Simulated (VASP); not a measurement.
# Sc (Fd-3m) in VASP: notebook, part 2 of 2

VASP 6.6.1. The steps go on from the part before.

## Step 4: Single point, PBE (18.13 Å³/atom)

This run uses another cell than the first one, of 18.13 Å³/atom.

The input, INCAR:

```
SYSTEM = Sc
PREC     = Accurate       ! precision mode
ENCUT    = 520            ! plane-wave cutoff, eV
EDIFF    = 1E-7           ! SCF threshold, eV
ISMEAR   = -1             ! smearing method
SIGMA    = 0.08           ! smearing width, eV
LREAL    = .FALSE.        ! projectors in reciprocal space
LASPH    = .TRUE.         ! aspherical terms in the spheres
NELM     = 100            ! most SCF steps
ALGO     = Normal         ! electronic algorithm
ISIF     = 2              ! what is computed and relaxed
LWAVE    = .FALSE.        ! write WAVECAR
LCHARG   = .TRUE.         ! write CHGCAR
GGA      = PE             ! functional
LELF     = .TRUE.         ! ELF
LVHAR    = .TRUE.       
NBANDS   = 18             ! bands
```

The input, KPOINTS:

```
regular mesh
0
G
  12 12 12
  0 0 0
```

The input, POSCAR:

```
Sc
1.0
    0.0000000000      2.6271631527      2.6271631527
    2.6271631527      0.0000000000      2.6271631527
    2.6271631527      2.6271631527      0.0000000000
Sc
2
Direct
   -0.1250000000     -0.1250000000     -0.1250000000
    0.1250000000      0.1250000000      0.1250000000
```

Potentials or basis: VASP PAW PBE potentials, release 64 (Sc_sv).

Launch:

```console
$ cat potpaw_PBE.64/Sc_sv/POTCAR > POTCAR
$ mpirun -np 1 vasp_std > vasp.out
```

OUTCAR:

```text
SYSTEM = Sc
   PREC = Accurate
   ENCUT = 520
   EDIFF = 1E-7
   ISMEAR = -1
   LREAL = .FALSE.
   LASPH = .TRUE.
   NELM = 100
   ISIF = 2
   GGA = PE

 ion  position               nearest neighbor table
   1  0.875  0.875  0.875-   2 2.28   2 2.28   2 2.28   2 2.28
   2  0.125  0.125  0.125-   1 2.28   1 2.28   1 2.28   1 2.28

  LATTYP: Found a face centered cubic cell.
 ALAT       =     5.2543263054

  Lattice vectors:

 A1 = (   0.0000000000,   2.6271631527,   2.6271631527)
 A2 = (   2.6271631527,   0.0000000000,   2.6271631527)
 A3 = (   2.6271631527,   2.6271631527,   0.0000000000)

Analysis of symmetry for initial positions (statically):
=====================================================================
 Subroutine PRICEL returns:
 Original cell was already a primitive cell.

 Routine SETGRP: Setting up the symmetry group for a
 face centered cubic supercell.

 Subroutine GETGRP returns: Found 48 space group operations
 (whereof 12 operations were pure point group operations)
[... 161 lines left out ...]
  free energy    TOTEN  =        -7.53788252 eV

  energy without entropy =       -7.49142004  energy(sigma->0) =       -7.51465128

 E-fermi :   5.7169     XC(G=0): -10.9358

 val. band max:        5.6501230394   @ k =   0.5000   0.3333   0.0000
 cond. band min:       5.7172356468   @ k =   0.4167   0.2500   0.0000
 fundamental gap:      0.0671126074
 Fermi energy:         5.7169216321

 k-point     1 :       0.0000    0.0000    0.0000
  band No.  band energies     occupation
      1     -44.3102      2.00000
      2     -42.6514      2.00000
      3     -23.1991      2.00000
      4     -23.1991      2.00000
      5     -23.1991      2.00000
      6     -21.4607      2.00000
[... 481 lines left out ...]
      5     -22.9867      2.00000
      6     -21.6165      2.00000
[... 10 lines left out ...]
     17       9.4935      0.00000
     18      10.7374      0.00000

 [... further k-points ...]

------------------------ aborting loop because EDIFF is reached ----------------------------------------

  FORCE on cell =-STRESS in cart. coord.  units (eV):
  Direction    XX          YY          ZZ          XY          YZ          ZX
  --------------------------------------------------------------------------------------
  -------------------------------------------------------------------------------------
  Total        3.6211640      3.6211640      3.6211640      0.0000000     -0.0000000      0.0000000
  in kB      159.9807191    159.9807191    159.9807191      0.0000000     -0.0000000      0.0000000
  external PRESSURE =     159.9807191 kB  Pullay stress =       0.0000000 kB

 VOLUME and BASIS-vectors are now :
 -----------------------------------------------------------------------------
  energy-cutoff  :      520.00
  volume of cell :       36.27
      direct lattice vectors                 reciprocal lattice vectors
     0.000000000  2.627163153  2.627163153    -0.190319356  0.190319356  0.190319356
     2.627163153  0.000000000  2.627163153     0.190319356 -0.190319356  0.190319356
     2.627163153  2.627163153  0.000000000     0.190319356  0.190319356 -0.190319356

 POSITION                                       TOTAL-FORCE (eV/Angst)
 -----------------------------------------------------------------------------------
      4.59754      4.59754      4.59754        -0.000000     -0.000000     -0.000000
      0.65679      0.65679      0.65679         0.000000      0.000000      0.000000
 -----------------------------------------------------------------------------------
    total drift:                                0.000000     -0.000000     -0.000000

  FREE ENERGIE OF THE ION-ELECTRON SYSTEM (eV)
  ---------------------------------------------------
  free  energy   TOTEN  =        -7.5378825150 eV

  energy  without entropy=       -7.4914200420  energy(sigma->0) =       -7.51465128
```

OSZICAR:

```text
N       E                     dE             d eps       ncg     rms          rms(c)
DAV:   1     0.344538819732E+03    0.34454E+03   -0.11294E+04  2600   0.140E+03
DAV:   2     0.994137559340E+01   -0.33460E+03   -0.32872E+03  2896   0.552E+02
DAV:   3    -0.748870177446E+01   -0.17430E+02   -0.16830E+02  4044   0.161E+02
DAV:   4    -0.783109089418E+01   -0.34239E+00   -0.33856E+00  3890   0.200E+01
DAV:   5    -0.783466468161E+01   -0.35738E-02   -0.35671E-02  4122   0.213E+00    0.147E+01
DAV:   6    -0.753832467534E+01    0.29634E+00   -0.94067E-01  3580   0.102E+01    0.670E+00
DAV:   7    -0.753569075206E+01    0.26339E-02   -0.11075E-01  3618   0.303E+00    0.199E+00
DAV:   8    -0.753798556450E+01   -0.22948E-02   -0.13696E-02  3168   0.156E+00    0.677E-02
DAV:   9    -0.753788873891E+01    0.96826E-04   -0.91070E-04  3678   0.460E-01    0.264E-02
DAV:  10    -0.753788265372E+01    0.60852E-05   -0.11085E-04  3834   0.115E-01    0.112E-02
DAV:  11    -0.753788193775E+01    0.71596E-06   -0.35448E-06  3848   0.268E-02    0.451E-03
DAV:  12    -0.753788269387E+01   -0.75612E-06   -0.37367E-07  2618   0.653E-03    0.562E-04
DAV:  13    -0.753788250796E+01    0.18592E-06   -0.39204E-08  1716   0.391E-03    0.196E-04
DAV:  14    -0.753788251501E+01   -0.70518E-08   -0.11218E-08  1630   0.227E-03
   1 F= -.75378825E+01 E0= -.75146513E+01  d E =-.464625E-01
```

stdout:

```text
POSCAR found type information on POSCAR Sc
 POSCAR found :  1 types and       2 ions
 scaLAPACK will be used
 LDA part: xc-table for (Slater+PW92), standard interpolation
 POSCAR, INCAR and KPOINTS ok, starting setup
 FFT: planning ... GRIDC
 FFT: planning ... GRID_SOFT
 FFT: planning ... GRID
 WAVECAR not read
 entering main loop
```

It took 82 s on 1 thread of Oxide Virtual Turin-like, shared host; peak memory 0.14 GiB.

What came out:

```yaml
Free_energy: -7.5379 eV
Pressure: 16.0 GPa
Band_gap_on_the_k_mesh: zero (bands 11 and 12 overlap by 1.59 eV)
```

Levels at points of the mesh, in eV from the Fermi level:
```tsv
k point	band 9	band 10	band 11	band 12	band 13	band 14
(0.00, 0.00, 0.00)	-5.06	-1.02	-1.02	0.38	0.38	0.38
(0.50, 0.00, 0.00)	-2.09	-1.17	-1.00	-1.00	0.17	0.17
(0.50, 0.50, 0.00)	-2.79	-2.79	0.28	0.28	1.99	1.99
```

Caveat: the cell stands under pressure.

## Step 5: Single point, PBE (20.92 Å³/atom)

This run uses another cell than the first one, of 20.92 Å³/atom.

The input, INCAR:

```
PREC     = Accurate       # precision mode
ENCUT    = 520            # plane-wave cutoff, eV
EDIFF    = 1E-6           # SCF threshold, eV
ISMEAR   = -1             # smearing method
SIGMA    = 0.08           # smearing width, eV
LREAL    = F              # projectors in reciprocal space
LASPH    = T              # aspherical terms in the spheres
NELM     = 100            # most SCF steps
ALGO     = Normal         # electronic algorithm
ISIF     = 2              # what is computed and relaxed
LWAVE    = F              # write WAVECAR
LCHARG   = F              # write CHGCAR
GGA      = PE             # functional
NBANDS   = 18             # bands
```

The input, KPOINTS:

```
regular mesh
0
Gamma
  12 12 12
```

The input, POSCAR:

```
Sc
1.0
    0.0000000000      2.7555164827      2.7555164827
    2.7555164827      0.0000000000      2.7555164827
    2.7555164827      2.7555164827      0.0000000000
Sc
2
Direct
   -0.1250000000     -0.1250000000     -0.1250000000
    0.1250000000      0.1250000000      0.1250000000
```

Potentials or basis: VASP PAW PBE potentials, release 64 (Sc_sv).

Launch:

```console
$ cat potpaw_PBE.64/Sc_sv/POTCAR > POTCAR
$ mpirun -np 1 vasp_std > vasp.out
```

OUTCAR:

```text
PREC = Accurate
   ENCUT = 520
   EDIFF = 1E-6
   ISMEAR = -1
   LREAL = F
   LASPH = T
   NELM = 100
   ISIF = 2
   GGA = PE

 ion  position               nearest neighbor table
   1  0.875  0.875  0.875-   2 2.39   2 2.39   2 2.39   2 2.39
   2  0.125  0.125  0.125-   1 2.39   1 2.39   1 2.39   1 2.39

  LATTYP: Found a face centered cubic cell.
 ALAT       =     5.5110329654

  Lattice vectors:

 A1 = (   0.0000000000,   2.7555164827,   2.7555164827)
 A2 = (   2.7555164827,   0.0000000000,   2.7555164827)
 A3 = (   2.7555164827,   2.7555164827,   0.0000000000)

Analysis of symmetry for initial positions (statically):
=====================================================================
 Subroutine PRICEL returns:
 Original cell was already a primitive cell.

 Routine SETGRP: Setting up the symmetry group for a
 face centered cubic supercell.

 Subroutine GETGRP returns: Found 48 space group operations
 (whereof 12 operations were pure point group operations)
 out of a pool of 48 trial point group operations.
[... 161 lines left out ...]
  free energy    TOTEN  =        -7.95435502 eV

  energy without entropy =       -7.88724319  energy(sigma->0) =       -7.92079911

 E-fermi :   4.6219     XC(G=0): -10.3136

 val. band max:        4.6205633351   @ k =   0.4167   0.1667   0.0833
 cond. band min:       4.6273180541   @ k =   0.5000   0.3333   0.1667
 fundamental gap:      0.0067547189
 Fermi energy:         4.6218694622

 k-point     1 :       0.0000    0.0000    0.0000
  band No.  band energies     occupation
      1     -45.1624      2.00000
      2     -44.0652      2.00000
      3     -24.0655      2.00000
      4     -24.0655      2.00000
      5     -24.0655      2.00000
      6     -22.7697      2.00000
[... 481 lines left out ...]
      5     -23.9068      2.00000
      6     -22.9171      2.00000
[... 10 lines left out ...]
     17       7.9861      0.00000
     18       9.1267      0.00000

 [... further k-points ...]

------------------------ aborting loop because EDIFF is reached ----------------------------------------

  FORCE on cell =-STRESS in cart. coord.  units (eV):
  Direction    XX          YY          ZZ          XY          YZ          ZX
  --------------------------------------------------------------------------------------
  -------------------------------------------------------------------------------------
  Total        2.3211365      2.3211365      2.3211365     -0.0000000      0.0000000      0.0000000
  in kB       88.8734879     88.8734879     88.8734879     -0.0000000      0.0000000      0.0000000
  external PRESSURE =      88.8734879 kB  Pullay stress =       0.0000000 kB

 VOLUME and BASIS-vectors are now :
 -----------------------------------------------------------------------------
  energy-cutoff  :      520.00
  volume of cell :       41.84
      direct lattice vectors                 reciprocal lattice vectors
     0.000000000  2.755516483  2.755516483    -0.181454186  0.181454186  0.181454186
     2.755516483  0.000000000  2.755516483     0.181454186 -0.181454186  0.181454186
     2.755516483  2.755516483  0.000000000     0.181454186  0.181454186 -0.181454186

 POSITION                                       TOTAL-FORCE (eV/Angst)
 -----------------------------------------------------------------------------------
      4.82215      4.82215      4.82215         0.000000      0.000000      0.000000
      0.68888      0.68888      0.68888        -0.000000     -0.000000     -0.000000
 -----------------------------------------------------------------------------------
    total drift:                               -0.000000      0.000000      0.000000

  FREE ENERGIE OF THE ION-ELECTRON SYSTEM (eV)
  ---------------------------------------------------
  free  energy   TOTEN  =        -7.9543550239 eV

  energy  without entropy=       -7.8872431895  energy(sigma->0) =       -7.92079911
```

OSZICAR:

```text
N       E                     dE             d eps       ncg     rms          rms(c)
DAV:   1     0.354131245133E+03    0.35413E+03   -0.11142E+04  2592   0.135E+03
DAV:   2     0.103663531809E+02   -0.34376E+03   -0.33775E+03  2936   0.544E+02
DAV:   3    -0.801897124718E+01   -0.18385E+02   -0.17704E+02  4136   0.158E+02
DAV:   4    -0.842151286789E+01   -0.40254E+00   -0.39645E+00  3872   0.205E+01
DAV:   5    -0.842610176625E+01   -0.45889E-02   -0.45837E-02  4180   0.227E+00    0.109E+01
DAV:   6    -0.797086451331E+01    0.45524E+00   -0.14775E+00  3596   0.122E+01    0.438E+00
DAV:   7    -0.795335005194E+01    0.17514E-01   -0.12750E-01  3670   0.306E+00    0.154E+00
DAV:   8    -0.795459894260E+01   -0.12489E-02   -0.15009E-02  3054   0.161E+00    0.115E-01
DAV:   9    -0.795437880353E+01    0.22014E-03   -0.20335E-03  3706   0.600E-01    0.388E-02
DAV:  10    -0.795435467112E+01    0.24132E-04   -0.32551E-04  3582   0.192E-01    0.114E-02
DAV:  11    -0.795435500721E+01   -0.33609E-06   -0.11683E-05  3716   0.470E-02    0.457E-03
DAV:  12    -0.795435502388E+01   -0.16669E-07   -0.16924E-06  2196   0.178E-02
   1 F= -.79543550E+01 E0= -.79207991E+01  d E =-.671118E-01
```

stdout:

```text
POSCAR found type information on POSCAR Sc
 POSCAR found :  1 types and       2 ions
 scaLAPACK will be used
 LDA part: xc-table for (Slater+PW92), standard interpolation
 POSCAR, INCAR and KPOINTS ok, starting setup
 FFT: planning ... GRIDC
 FFT: planning ... GRID_SOFT
 FFT: planning ... GRID
 WAVECAR not read
 entering main loop
```

It took 84 s on 1 thread of Oxide Virtual Turin-like, shared host; peak memory 0.16 GiB.

What came out:

- Free energy: -7.9544 eV
- Pressure: 8.9 GPa
- Band gap on the k mesh: zero (bands 11 and 12 overlap by 1.37 eV)

Caveat: the cell stands under pressure.

## Step 6: Single point, PBE (20.92 Å³/atom)

This run uses another cell than the first one, of 20.92 Å³/atom.

The input, INCAR:

```
SYSTEM = Sc
ALGO     = Normal         ! electronic algorithm
EDIFF    = 1E-6           ! SCF threshold, eV
ENCUT    = 520            ! plane-wave cutoff, eV
GGA      = PE             ! functional
ISIF     = 2              ! what is computed and relaxed
ISMEAR   = -1             ! smearing method
LASPH    = .True.         ! aspherical terms in the spheres
LCHARG   = .True.         ! write CHGCAR
LELF     = .True.         ! ELF
LREAL    = .False.        ! projectors in reciprocal space
LVHAR    = .True.       
LWAVE    = .False.        ! write WAVECAR
NBANDS   = 18             ! bands
NELM     = 60             ! most SCF steps
PREC     = Accurate       ! precision mode
SIGMA    = 0.08           ! smearing width, eV
```

The input, KPOINTS:

```
k-points
0
Gamma
  12 12 12
  0 0 0
```

POSCAR is that of step 5.

Potentials or basis: VASP PAW PBE potentials, release 64 (Sc_sv).

Launch:

```console
$ cat potpaw_PBE.64/Sc_sv/POTCAR > POTCAR
$ mpirun -np 1 vasp_std > vasp.out
```

Wall time 89 s (1 thread of Oxide Virtual Turin-like, shared host); peak memory 0.16 GiB.

It converged, with:

| Property | Result |
| --- | --- |
| Free energy | -7.9544 eV |
| Pressure | 8.9 GPa |
| Band gap on the k mesh | zero (bands 11 and 12 overlap by 1.37 eV) |

Levels at points of the mesh, in eV from the Fermi level:
```csv
k point,band 7,band 8,band 9,band 10,band 11,band 12,band 13,band 14,band 15,band 16
"(0.00, 0.00, 0.00)",-27.39,-27.39,-4.82,-0.65,-0.65,0.39,0.39,0.39,2.48,2.48
"(0.50, 0.00, 0.00)",-27.19,-27.19,-1.71,-1.34,-0.66,-0.66,0.31,0.31,1.40,3.63
"(0.50, 0.50, 0.00)",-26.99,-26.99,-2.23,-2.23,0.43,0.43,1.31,1.31,2.14,2.14
```

Caveat: the cell stands under pressure.

## Step 7: The runs side by side

```csv
cell,gap on the mesh (eV),pressure (GPa)
"a = 3.541 Å, angles 60.0°, 2 atoms",none,31.1
"a = 3.715 Å, angles 60.0°, 2 atoms",none,16.0
"a = 3.897 Å, angles 60.0°, 2 atoms",none,8.9
```

Alike in all rows: task single point; level PBE; potentials or basis VASP PAW PBE potentials, release 64 (Sc_sv); no spin polarisation; k mesh 12 × 12 × 12; cutoff (eV) 520; smearing fermi-dirac 0.08 eV.

Caveats: the cell stands under pressure.

Total energies depend on the potentials used, so only differences within one code and one set of settings carry meaning.

The gap in the log of VASP goes by the Fermi energy; the results here count the filled bands.